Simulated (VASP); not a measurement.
# Ga27Sb26P (a cell with a defect) in VASP: single point with PBE

Aim: the single point of Ga27Sb26P (a cell with a defect) with PBE.

Program: VASP 6.6.1. These are calculated values, not measurements. Logs are shortened: lines on timing, memory, paths and dates and some standing lists are left out, and cuts for length are marked.

## Step 1: The cell of the first run

The cell holds a defect, 54 atoms: a = 12.978 Å, b = 12.978 Å, c = 12.978 Å, α = 60.00°, β = 60.00°, γ = 60.00°.

## Step 2: Single point, PBE

INCAR

```
ALGO = Normal
EDIFF = 1E-6
ENCUT = 400
GGA = PE
GGA_COMPAT = False
ISIF = 2
ISMEAR = -1
KPAR = 2
LASPH = True
LCHARG = False
LREAL = Auto
LWAVE = False
NBANDS = 276
NCORE = 2
NELM = 120
PREC = Accurate
SIGMA = 0.01
```

KPOINTS

```
k-points
0
Gamma
  2 2 2
```

POSCAR

```
Ga27Sb26P
1.0
    0.0000000000      9.1770000000      9.1770000000
    9.1770000000      0.0000000000      9.1770000000
    9.1770000000      9.1770000000      0.0000000000
Ga P Sb
27 1 26
Direct
    0.0063375003      0.0063375003      0.0063375003
    0.0063375003      0.0063375003      0.3143208324
    0.0001560173      0.0001560173      0.6665106494
    0.0063375003      0.3143208324      0.0063375003
    0.0006017214      0.3330488068      0.3330488068
    0.0006017214      0.3330488068      0.6666339983
    0.0001560173      0.6665106494      0.0001560173
    0.0006017214      0.6666339983      0.3330488068
    0.0001560173      0.6665106494      0.6665106494
    0.3143208324      0.0063375003      0.0063375003
    0.3330488068      0.0006017214      0.3330488068
    0.3330488068      0.0006017214      0.6666339983
    0.3330488068      0.3330488068      0.0006017214
    0.3333333333      0.3333333333      0.3333333333
    0.3330488068      0.3330488068      0.6666339983
    0.3330488068      0.6666339983      0.0006017214
    0.3330488068      0.6666339983      0.3330488068
    0.3335510626      0.6665940902      0.6665940902
    0.6665106494      0.0001560173      0.0001560173
    0.6666339983      0.0006017214      0.3330488068
    0.6665106494      0.0001560173      0.6665106494
    0.6666339983      0.3330488068      0.0006017214
    0.6666339983      0.3330488068      0.3330488068
    0.6665940902      0.3335510626      0.6665940902
    0.6665106494      0.6665106494      0.0001560173
    0.6665940902      0.6665940902      0.3335510626
    0.6665940902      0.6665940902      0.6665940902
    0.0833333333      0.0833333333      0.0833333333
    0.0830774070      0.0830774070      0.4137847613
    0.0830774070      0.0830774070      0.7533937579
    0.0830774070      0.4137847613      0.0830774070
    0.0833090439      0.4166747631      0.4166747631
    0.0830774070      0.4137847613      0.7533937579
    0.0830774070      0.7533937579      0.0830774070
    0.0830774070      0.7533937579      0.4137847613
    0.0834494586      0.7499612916      0.7499612916
    0.4137847613      0.0830774070      0.0830774070
    0.4166747631      0.0833090439      0.4166747631
    0.4137847613      0.0830774070      0.7533937579
    0.4166747631      0.4166747631      0.0833090439
    0.4166747631      0.4166747631      0.4166747631
    0.4164585073      0.4164585073      0.7502081594
    0.4137847613      0.7533937579      0.0830774070
    0.4164585073      0.7502081594      0.4164585073
    0.4164585073      0.7502081594      0.7502081594
    0.7533937579      0.0830774070      0.0830774070
    0.7533937579      0.0830774070      0.4137847613
    0.7499612916      0.0834494586      0.7499612916
    0.7533937579      0.4137847613      0.0830774070
    0.7502081594      0.4164585073      0.4164585073
    0.7502081594      0.4164585073      0.7502081594
    0.7499612916      0.7499612916      0.0834494586
    0.7502081594      0.7502081594      0.4164585073
    0.7499612916      0.7499612916      0.7499612916
```

Potentials or basis: VASP PAW PBE potentials, release 64 (Ga_d, P, Sb).

Command:

```bash
cat potpaw_PBE.64/Ga_d/POTCAR potpaw_PBE.64/P/POTCAR potpaw_PBE.64/Sb/POTCAR > POTCAR
mpirun -np 4 vasp_std > vasp.out
```

OUTCAR:

```text
EDIFF = 1E-6
   ENCUT = 400
   GGA = PE
   ISIF = 2
   ISMEAR = -1
   LASPH = True
   LREAL = Auto
   NELM = 120
   PREC = Accurate

 ion  position               nearest neighbor table
   1  0.006  0.006  0.006-  28 2.45  30 2.69  34 2.69  46 2.69
   2  0.006  0.006  0.314-  28 2.45  29 2.69  35 2.69  47 2.69
   3  0.000  0.000  0.667-  36 2.65  48 2.65  30 2.68  29 2.68
   4  0.006  0.314  0.006-  28 2.45  31 2.69  33 2.69  49 2.69
   5  0.001  0.333  0.333-  32 2.65  31 2.65  29 2.65  50 2.65
   6  0.001  0.333  0.667-  32 2.65  33 2.65  30 2.65  51 2.65
[... 46 lines left out ...]
  53  0.750  0.750  0.416-  27 2.65  26 2.65   8 2.65  20 2.65
  54  0.750  0.750  0.750-  27 2.65  21 2.65  25 2.65   9 2.65

  LATTYP: Found a face centered cubic cell.
 ALAT       =    18.3540000000

  Lattice vectors:

 A1 = (   0.0000000000,   9.1770000000,   9.1770000000)
 A2 = (   9.1770000000,   0.0000000000,   9.1770000000)
 A3 = (   9.1770000000,   9.1770000000,   0.0000000000)

Analysis of symmetry for initial positions (statically):
=====================================================================
 Subroutine PRICEL returns:
 Original cell was already a primitive cell.

 Routine SETGRP: Setting up the symmetry group for a
 face centered cubic supercell.

 Subroutine GETGRP returns: Found 24 space group operations
 (whereof  6 operations were pure point group operations)
 out of a pool of 48 trial point group operations.

The static configuration has the point symmetry C_3v.
 The point group associated with its full space group is T_d .

Analysis of symmetry for dynamics (positions and initial velocities):
=====================================================================
 Subroutine PRICEL returns:
 Original cell was already a primitive cell.

 Routine SETGRP: Setting up the symmetry group for a
 face centered cubic supercell.

 Subroutine GETGRP returns: Found 24 space group operations
 (whereof  6 operations were pure point group operations)
 out of a pool of 48 trial point group operations.

The dynamic configuration has the point symmetry C_3v.
 The point group associated with its full space group is T_d .

 Subroutine INISYM returns: Found 24 space group operations
 (whereof  6 operations are pure point group operations),
 and found     1 'primitive' translations

[... 179 lines left out ...]
   NSW    =      0    number of steps for IOM
   IBRION =     -1    ionic relax: 0-MD 1-quasi-New 2-CG
   NFREE  =      0    steps in history (QN), initial steepest desc. (CG)
   ISIF   =      2    stress and relaxation
   ISYM   =      2    0-nonsym 1-usesym 2-fastsym
   POTIM  = 0.5000    time-step for ionic-motion
   TEBEG  =    0.0;   TEEND  =   0.0 temperature during run
   PSTRESS=    0.0 pullay stress
   NELECT =     486.0000    total number of electrons
   NUPDOWN=      -1.0000    fix difference up-down
   EMIN   =  10.00;   EMAX   =-10.00  energy-range for DOS
   EFERMI =   0.00;   METHOD = LEGACY
   ISMEAR =    -1;   SIGMA  =   0.01  broadening in eV -4-tet -1-fermi 0-gaus
   EFERMI_NEDOS =   21; number of points for ismear=-14 and -15
   IALGO  =     38    algorithm
   IMIX   =      4    mixing-type and parameters
     AMIX     =   0.40;   BMIX     =  1.00
     AMIX_MAG =   1.60;   BMIX_MAG =  1.00
  volume/ion in A,a.u.               =      28.62       193.17
  Fermi-wavevector in a.u.,A,eV,Ry     =   1.113208  2.103657 16.860766  1.239231
  Thomas-Fermi vector in A             =   2.249790
   LORBIT       =      0    0 simple, 1 ext, 2 COOP (PROOUT), +10 PAW based schemes
   GGA     = PE    functional components
   LHFCALC =     F    Hartree Fock is set to
   AEXX    =    0.0000 exact exchange contribution
   IVDW    =     0    specifies the selected vdW correction
   LEPSILON=     F    determine dielectric tensor
   LRPA    =     F    only Hartree local field effects (RPA)
 non-spin polarized calculation
  energy-cutoff  :      400.00
  volume of cell :     1545.72
 maximum number of plane-waves:     28096
 NGX is ok and might be reduce to    90

 number of electron     486.0000066 magnetization

 Free energy of the ion-electron system (eV)
  ---------------------------------------------------
  ext. energy  EPLUGINS =         0.00000000
  ---------------------------------------------------
  free energy    TOTEN  =      -199.28557178 eV

  energy without entropy =     -199.28079762  energy(sigma->0) =     -199.28318470

 E-fermi :   4.7798     XC(G=0):  -9.0591

 val. band max:        4.7728199211   @ k =   0.0000   0.0000   0.0000
 cond. band min:       5.1359256813   @ k =   0.5000   0.0000   0.0000
 fundamental gap:      0.3631057603
 Fermi energy:         4.7797512941

 k-point     1 :       0.0000    0.0000    0.0000
  band No.  band energies     occupation
      1     -10.3984      2.00000
      2     -10.3402      2.00000
      3     -10.3402      2.00000
      4     -10.3385      2.00000
      5     -10.3385      2.00000
      6     -10.3385      2.00000
[... 763 lines left out ...]
    254       6.5035      0.00000
    255       6.5057      0.00000
 [bands above 255 left out]

------------------------ aborting loop because EDIFF is reached ----------------------------------------

  FORCE on cell =-STRESS in cart. coord.  units (eV):
  Direction    XX          YY          ZZ          XY          YZ          ZX
  --------------------------------------------------------------------------------------
  -------------------------------------------------------------------------------------
  Total       16.0593461     16.0593461     16.0593461      0.0000000     -0.0000000     -0.0000000
  in kB       16.6458604     16.6458604     16.6458604      0.0000000     -0.0000000     -0.0000000
  external PRESSURE =      16.6458604 kB  Pullay stress =       0.0000000 kB

 VOLUME and BASIS-vectors are now :
 -----------------------------------------------------------------------------
  energy-cutoff  :      400.00
  volume of cell :     1545.72
      direct lattice vectors                 reciprocal lattice vectors
     0.000000000  9.177000000  9.177000000    -0.054484036  0.054484036  0.054484036
     9.177000000  0.000000000  9.177000000     0.054484036 -0.054484036  0.054484036
     9.177000000  9.177000000  0.000000000     0.054484036  0.054484036 -0.054484036

 POSITION                                       TOTAL-FORCE (eV/Angst)
 -----------------------------------------------------------------------------------
      0.11632      0.11632      0.11632         0.005351      0.005351      0.005351
      2.94268      2.94268      0.11632        -0.005351     -0.005351      0.005351
      6.11800      6.11800      0.00286         0.000000      0.000000     -0.006396
      2.94268      0.11632      2.94268        -0.005351      0.005351     -0.005351
      6.11278      3.06191      3.06191        -0.002808      0.004022      0.004022
      9.17409      6.12322      3.06191        -0.004022      0.002808      0.004022
[... 46 lines left out ...]
     10.70650     10.70650     13.76932         0.000000      0.000000     -0.003460
     13.76479     13.76479     13.76479         0.001123      0.001123      0.001123
 -----------------------------------------------------------------------------------
    total drift:                               -0.000018     -0.000018     -0.000013

  FREE ENERGIE OF THE ION-ELECTRON SYSTEM (eV)
  ---------------------------------------------------
  free  energy   TOTEN  =      -199.2855717842 eV

  energy  without entropy=     -199.2807976197  energy(sigma->0) =     -199.28318470
```

Wall time 27 min (4 MPI ranks of Oxide Virtual Turin-like, shared host); peak memory 0.92 GiB.

What came out:

* Free energy: -199.2856 eV
* Pressure: 1.7 GPa
* Largest force: 0.009 eV/Å
* Band gap on the k mesh: zero (filled and empty bands touch)

Forces on the atoms (eV/Å):
```
Ga   0.005  0.005  0.005
Ga  -0.005 -0.005  0.005
Ga   0.000  0.000 -0.006
Ga  -0.005  0.005 -0.005
Ga  -0.003  0.004  0.004
Ga  -0.004  0.003  0.004
Ga   0.000 -0.006  0.000
Ga  -0.004  0.004  0.003
Ga   0.006  0.000  0.000
Ga   0.005 -0.005 -0.005
Ga   0.004 -0.003  0.004
Ga   0.003 -0.004  0.004
Ga   0.004  0.004 -0.003
Ga   0.000  0.000  0.000
Ga  -0.004 -0.004 -0.003
Ga   0.003  0.004 -0.004
Ga  -0.004 -0.003 -0.004
Ga  -0.003  0.003  0.003
Ga  -0.006  0.000  0.000
Ga   0.004 -0.004  0.003
Ga   0.000  0.006  0.000
Ga   0.004  0.003 -0.004
Ga  -0.003 -0.004 -0.004
Ga   0.003 -0.003  0.003
Ga   0.000  0.000  0.006
Ga   0.003  0.003 -0.003
Ga  -0.003 -0.003 -0.003
P    0.000  0.000  0.000
Sb  -0.002 -0.002 -0.001
Sb   0.002  0.002 -0.001
Sb  -0.002 -0.001 -0.002
Sb  -0.001  0.001  0.001
Sb   0.001  0.002 -0.002
Sb   0.002 -0.001  0.002
Sb   0.001 -0.002  0.002
Sb   0.001 -0.001 -0.001
Sb  -0.001 -0.002 -0.002
Sb   0.001 -0.001  0.001
Sb   0.002  0.001 -0.002
Sb   0.001  0.001 -0.001
Sb  -0.001 -0.001 -0.001
Sb   0.000  0.000  0.003
Sb   0.002 -0.002  0.001
Sb   0.000  0.003  0.000
Sb  -0.003  0.000  0.000
Sb  -0.001  0.002  0.002
Sb  -0.002  0.001  0.002
Sb  -0.001  0.001 -0.001
Sb  -0.002  0.002  0.001
Sb   0.003  0.000  0.000
Sb   0.000 -0.003  0.000
Sb  -0.001 -0.001  0.001
Sb   0.000  0.000 -0.003
Sb   0.001  0.001  0.001
```

Caveat: spin-orbit coupling is left out, which moves the levels of the heavy elements.

The gap in the log of VASP goes by the Fermi energy; the results here count the filled bands.